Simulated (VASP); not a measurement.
# TiSi18N24 (a cell with a defect) in VASP: notebook

TiSi18N24 (a cell with a defect) is run at these levels: PBE; tasks: single point.

All numbers are computed with VASP 6.6.1; they aren't measurements. Logs are shortened: lines on timing, memory, paths and dates and some standing lists are left out, and cuts for length are marked.

## (1) The cell of the first run

The cell holds a defect, 43 atoms: a = 7.663 Å, b = 7.663 Å, c = 8.778 Å, α = 90.00°, β = 90.00°, γ = 120.00°.

## (2) Single point, PBE

The input, INCAR:

```
PREC = Accurate
ENCUT = 520
EDIFF = 1E-6
ISMEAR = -1
SIGMA = 0.01
LREAL = Auto
LASPH = T
NELM = 120
ALGO = Normal
ISIF = 2
LWAVE = F
LCHARG = T
GGA = PE
LELF = T
LVHAR = T
NBANDS = 129
NELECT = 202.0
GGA_COMPAT = F
ISYM = -1
```

The input, KPOINTS:

```
explicit points
1
Reciprocal
  0.25000000   0.25000000   0.25000000 1
```

The input, POSCAR:

```
TiSi18N24
1.0
    7.6633883300      0.0000000000      0.0000000000
   -3.8316941700      6.6366889800      0.0000000000
    0.0000000000      0.0000000000      8.7784169900
Si N Ti
18 24 1
Direct
    0.2295589172      0.8233922090      0.2484708806
    0.4055998089      0.2306475420      0.0822606172
    0.8231103488      0.5918202603      0.0826326661
    0.1755511388      0.4067121434      0.2483529778
    0.5922552114      0.7690774745      0.2487118124
    0.7672251612      0.1747032298      0.0825325341
    0.2348993444      0.8259962184      0.5872665887
    0.4086806500      0.2353649545      0.4140309129
    0.8253263097      0.5898260430      0.4145739493
    0.1726796344      0.4091433256      0.5871129164
    0.5893195467      0.7635887436      0.5876690531
    0.7631029748      0.1729424120      0.4144005695
    0.2307722570      0.8242284694      0.9191628752
    0.4057483709      0.2298566355      0.7529772176
    0.8224695194      0.5922401987      0.7533365079
    0.1748718863      0.4070951657      0.9190695782
    0.5924022785      0.7682749659      0.9194358173
    0.7684362250      0.1755464213      0.7532162128
    0.3327659922      0.6666810835      0.2556688754
    0.6650108697      0.3321362515      0.0832817581
    0.9680375101      0.6647921898      0.2500215019
    0.2975583074      0.9693633406      0.0848785152
    0.6695441545      0.7000644469      0.0852788152
    0.3321447420      0.3024354473      0.2496919436
    0.0298173994      0.3299530845      0.0847877244
    0.6964056540      0.0295334015      0.2500972559
    0.3325323234      0.6666125252      0.5818811075
    0.6654625524      0.3323250504      0.4197083602
    0.9685618036      0.6848357688      0.5831499012
    0.2814714811      0.9697225558      0.4187221915
    0.6850293224      0.7153023163      0.4193352861
    0.3130087805      0.2836747369      0.5823657051
    0.0294350973      0.3140677537      0.4185623677
    0.7164449609      0.0292314437      0.5829920139
    0.3329903569      0.6667928862      0.9184077276
    0.6652546055      0.3322703545      0.7459921313
    0.9681755051      0.6690144760      0.9169193044
    0.3016161590      0.9693933254      0.7515820913
    0.6658452890      0.6964843484      0.7519933272
    0.3284203346      0.2988256653      0.9164030382
    0.0299735628      0.3341485501      0.7516703761
    0.7005220790      0.0295855359      0.9168006042
   -0.0010132369     -0.0005227004      0.5009028399
```

Potentials or basis: VASP PAW PBE potentials, release 64 (Si, N, Ti_sv).

On the command line:

```console
> cat potpaw_PBE.64/Si/POTCAR potpaw_PBE.64/N/POTCAR potpaw_PBE.64/Ti_sv/POTCAR > POTCAR
> mpirun -np 1 vasp_std > vasp.out
```

OUTCAR:

```text
PREC = Accurate
   ENCUT = 520
   EDIFF = 1E-6
   ISMEAR = -1
   LREAL = Auto
   LASPH = T
   NELM = 120
   ISIF = 2
   GGA = PE
   NELECT = 202.0
   ISYM = -1

 ion  position               nearest neighbor table
   1  0.230  0.823  0.248-  22 1.73  19 1.74  21 1.75  30 1.79  13 2.89   7 2.97   4 3.01   5 3.01
                             9 3.06   3 3.07   2 3.08   8 3.10
   2  0.406  0.231  0.082-  20 1.74  22 1.74  40 1.75  24 1.76  14 2.89   8 2.91   3 3.01   6 3.01
                            13 3.06  16 3.07   4 3.07   1 3.08
   3  0.823  0.592  0.083-  20 1.74  37 1.74  23 1.75  21 1.76  15 2.89   9 2.91   6 3.01   2 3.01
                            17 3.07  13 3.07   1 3.07   5 3.08
   4  0.176  0.407  0.248-  25 1.73  19 1.74  24 1.74  33 1.79  16 2.89  10 2.97   5 3.01   1 3.01
                             8 3.06   2 3.07   6 3.08  12 3.11
   5  0.592  0.769  0.249-  23 1.73  19 1.74  26 1.74  31 1.79  17 2.89  11 2.98   4 3.01   1 3.01
                            12 3.06   6 3.07   3 3.08   9 3.11
   6  0.767  0.175  0.083-  20 1.74  42 1.75  25 1.75  26 1.76  18 2.89  12 2.91   3 3.01   2 3.01
                            17 3.06   5 3.07  16 3.07   4 3.08
   7  0.235  0.826  0.587-  27 1.72  38 1.73  29 1.77  30 1.77  43 2.83  13 2.91   1 2.97  11 2.98
                            10 2.98  14 3.06  15 3.11   9 3.12   8 3.12
   8  0.409  0.235  0.414-  28 1.72  24 1.73  30 1.76  32 1.77  43 2.83   2 2.91  14 2.98   9 2.98
                            12 2.98   4 3.06   1 3.10   7 3.12  10 3.12
   9  0.825  0.590  0.415-  28 1.73  21 1.73  31 1.77  29 1.77  43 2.83   3 2.91  15 2.97   8 2.98
                            12 2.99   1 3.06   5 3.11   7 3.12  11 3.12
  10  0.173  0.409  0.587-  27 1.73  41 1.73  32 1.77  33 1.77  43 2.83  16 2.91   4 2.97  11 2.98
                             7 2.98  18 3.06  14 3.11  12 3.12   8 3.12
  11  0.589  0.764  0.588-  27 1.72  39 1.73  34 1.76  31 1.77  43 2.83  17 2.91   5 2.98  10 2.98
                             7 2.98  15 3.06  18 3.10  12 3.12   9 3.12
  12  0.763  0.173  0.414-  28 1.72  26 1.73  33 1.77  34 1.77  43 2.83   6 2.91  18 2.97   8 2.98
                             9 2.99   5 3.06   4 3.11  10 3.12  11 3.12
  13  0.231  0.824  0.919-  35 1.74  22 1.75  37 1.75  38 1.76   1 2.89   7 2.91  16 3.01  17 3.01
                             2 3.06  14 3.07   3 3.07  15 3.08
  14  0.406  0.230  0.753-  40 1.73  36 1.74  38 1.74  32 1.79   2 2.89   8 2.98  15 3.01  18 3.01
                             7 3.06  13 3.07  16 3.08  10 3.11
  15  0.822  0.592  0.753-  37 1.73  36 1.74  39 1.74  29 1.79   3 2.89   9 2.97  14 3.01  18 3.01
                            11 3.06  17 3.07  13 3.08   7 3.11
  16  0.175  0.407  0.919-  35 1.74  25 1.74  40 1.75  41 1.76   4 2.89  10 2.91  13 3.01  17 3.01
                             2 3.07   6 3.07  18 3.07  14 3.08
  17  0.592  0.768  0.919-  35 1.74  42 1.74  23 1.75  39 1.76   5 2.89  11 2.91  16 3.01  13 3.01
                             6 3.06   3 3.07  15 3.07  18 3.08
  18  0.768  0.176  0.753-  42 1.73  36 1.74  41 1.75  34 1.79   6 2.89  12 2.97  15 3.01  14 3.01
                            10 3.06  16 3.07  17 3.08  11 3.10
  19  0.333  0.667  0.256-   5 1.74   1 1.74   4 1.74
  20  0.665  0.332  0.083-   2 1.74   6 1.74   3 1.74
  21  0.968  0.665  0.250-   9 1.73   1 1.75   3 1.76
  22  0.298  0.969  0.085-   1 1.73   2 1.74  13 1.75
  23  0.670  0.700  0.085-   5 1.73   3 1.75  17 1.75
  24  0.332  0.302  0.250-   8 1.73   4 1.74   2 1.76
[... 16 lines left out ...]
  41  0.030  0.334  0.752-  10 1.73  18 1.75  16 1.76
  42  0.701  0.030  0.917-  18 1.73  17 1.74   6 1.75
  43  0.999  0.999  0.501-   7 2.83  12 2.83  10 2.83   9 2.83  11 2.83   8 2.83

IMPORTANT INFORMATION: All symmetrisations will be switched off!
NOSYMM: (Re-)initialisation of all symmetry stuff for point group C_1.

----------------------------------------------------------------------------------------

                                     Primitive cell

  volume of cell :     446.4661

[... 41 lines left out ...]
   TEBEG  =    0.0;   TEEND  =   0.0 temperature during run
   PSTRESS=    0.0 pullay stress
   NELECT =     202.0000    total number of electrons
   NUPDOWN=      -1.0000    fix difference up-down
   EMIN   =  10.00;   EMAX   =-10.00  energy-range for DOS
   EFERMI =   0.00;   METHOD = LEGACY
   ISMEAR =    -1;   SIGMA  =   0.01  broadening in eV -4-tet -1-fermi 0-gaus
   EFERMI_NEDOS =   21; number of points for ismear=-14 and -15
   IALGO  =     38    algorithm
   IMIX   =      4    mixing-type and parameters
     AMIX     =   0.40;   BMIX     =  1.00
     AMIX_MAG =   1.60;   BMIX_MAG =  1.00
  volume/ion in A,a.u.               =      10.38        70.07
  Fermi-wavevector in a.u.,A,eV,Ry     =   1.256789  2.374987 21.490663  1.579519
  Thomas-Fermi vector in A             =   2.390480
   LORBIT       =      0    0 simple, 1 ext, 2 COOP (PROOUT), +10 PAW based schemes
   GGA     = PE    functional components
   LHFCALC =     F    Hartree Fock is set to
   AEXX    =    0.0000 exact exchange contribution
   IVDW    =     0    specifies the selected vdW correction
   LEPSILON=     F    determine dielectric tensor
   LRPA    =     F    only Hartree local field effects (RPA)
 non-spin polarized calculation
  energy-cutoff  :      520.00
  volume of cell :      446.47
 maximum number of plane-waves:     12026
 NGX is ok and might be reduce to    56
   NGX = 29   NGY = 29   NGZ = 33

 number of electron     201.9999989 magnetization

 Free energy of the ion-electron system (eV)
  ---------------------------------------------------
  ext. energy  EPLUGINS =         0.00000000
  ---------------------------------------------------
  free energy    TOTEN  =      -366.36961524 eV

  energy without entropy =     -366.34200352  energy(sigma->0) =     -366.35580938

 E-fermi :   8.9382     XC(G=0): -10.9123

 val. band max:        8.9367363158   @ k =   0.2500   0.2500   0.2500
 cond. band min:       8.9397627744   @ k =   0.2500   0.2500   0.2500
 fundamental gap:      0.0030264585
 Fermi energy:         8.9382495451

 k-point     1 :       0.2500    0.2500    0.2500
  band No.  band energies     occupation
      1     -48.7686      2.00000
      2     -25.1988      2.00000
      3     -25.0784      2.00000
      4     -25.0058      2.00000
      5     -10.6660      2.00000
      6     -10.1996      2.00000
[... 105 lines left out ...]
    112      12.4776      0.00000
    113      12.5376      0.00000
 [bands above 113 left out]

------------------------ aborting loop because EDIFF is reached ----------------------------------------

  FORCE on cell =-STRESS in cart. coord.  units (eV):
  Direction    XX          YY          ZZ          XY          YZ          ZX
  --------------------------------------------------------------------------------------
  -------------------------------------------------------------------------------------
  Total      -18.7506690    -18.0642760    -18.5288762      0.6017666      0.3065140     -0.0044236
  in kB      -67.2881897    -64.8250167    -66.4922695      2.1594850      1.0999486     -0.0158745
  external PRESSURE =     -66.2018253 kB  Pullay stress =       0.0000000 kB

 VOLUME and BASIS-vectors are now :
 -----------------------------------------------------------------------------
  energy-cutoff  :      520.00
  volume of cell :      446.47
      direct lattice vectors                 reciprocal lattice vectors
     7.663388330  0.000000000  0.000000000     0.130490582  0.075338772  0.000000000
    -3.831694170  6.636688980  0.000000000     0.000000000  0.150677545  0.000000000
     0.000000000  0.000000000  8.778416990     0.000000000  0.000000000  0.113915755

 POSITION                                       TOTAL-FORCE (eV/Angst)
 -----------------------------------------------------------------------------------
     -1.39579      5.46460      2.18118         0.003275      0.010696      0.002049
      2.22450      1.53074      0.72212         0.001047     -0.005990      0.002714
      4.04014      3.92773      0.72538        -0.007555      0.001952      0.002762
     -0.21308      2.69922      2.18015        -0.005971     -0.007148      0.000345
      1.59181      5.10413      2.18330         0.007957     -0.001231     -0.000386
      5.21013      1.15945      0.72450         0.005405      0.004275      0.002925
[... 35 lines left out ...]
      5.25501      0.19635      8.04806         0.003062     -0.007573     -0.002696
      3.82593      6.63322      4.39713         0.000816     -0.002066      0.016498
 -----------------------------------------------------------------------------------
    total drift:                               -0.002005     -0.005957      0.020097

  FREE ENERGIE OF THE ION-ELECTRON SYSTEM (eV)
  ---------------------------------------------------
  free  energy   TOTEN  =      -366.3696152441 eV

  energy  without entropy=     -366.3420035232  energy(sigma->0) =     -366.35580938
```

Run time: 11 min. Hardware: 1 thread of Intel Xeon 8259CL, shared host; peak memory 0.56 GiB.

What came out:

```yaml
Free_energy: -366.3696 eV
Largest_force: 0.022 eV/Å
```

Forces on the atoms (eV/Å):
```
Si   0.003  0.011  0.002
Si   0.001 -0.006  0.003
Si  -0.008  0.002  0.003
Si  -0.006 -0.007  0.000
Si   0.008 -0.001  0.000
Si   0.005  0.004  0.003
Si  -0.020 -0.003 -0.001
Si  -0.005 -0.021  0.000
Si  -0.015  0.012  0.003
Si   0.015 -0.015  0.001
Si   0.005  0.018 -0.004
Si   0.017  0.003  0.005
Si  -0.003 -0.005 -0.005
Si  -0.006  0.003  0.000
Si   0.006  0.002  0.001
Si   0.010 -0.001 -0.006
Si  -0.003  0.010 -0.008
Si  -0.002 -0.007  0.000
N   -0.003  0.000  0.007
N    0.002 -0.001  0.004
N    0.001 -0.006  0.002
N   -0.006  0.005  0.006
N    0.012  0.000  0.007
N    0.004  0.010  0.003
N   -0.004 -0.008  0.006
N   -0.007 -0.002  0.002
N    0.001  0.002  0.005
N    0.001  0.001 -0.001
N    0.006 -0.012  0.005
N    0.013  0.001 -0.013
N   -0.006 -0.012 -0.010
N    0.004  0.012  0.009
N   -0.006  0.014 -0.010
N   -0.009 -0.003  0.004
N   -0.002  0.000 -0.007
N    0.000 -0.001 -0.006
N    0.006  0.008 -0.008
N    0.007  0.001 -0.003
N   -0.006 -0.009 -0.004
N   -0.011  0.001 -0.004
N   -0.002  0.006 -0.004
N    0.003 -0.008 -0.003
Ti   0.001 -0.002  0.016
```

Levels at points of the mesh, in eV from the Fermi level:
| k point | band 98 | band 99 | band 100 | band 101 | band 102 | band 103 | band 104 | band 105 |
| --- | --- | --- | --- | --- | --- | --- | --- | --- |
| (0.25, 0.25, 0.25) | -2.48 | -2.40 | -2.28 | 0.00 | 0.00 | 0.36 | 1.70 | 1.81 |

Caveat: the cell carries a net charge on a neutralising background, which shifts energy and pressure; the cell is charged against a uniform background, so pressure and absolute levels hang on convention.

(Part 1 of 2 ends here.)
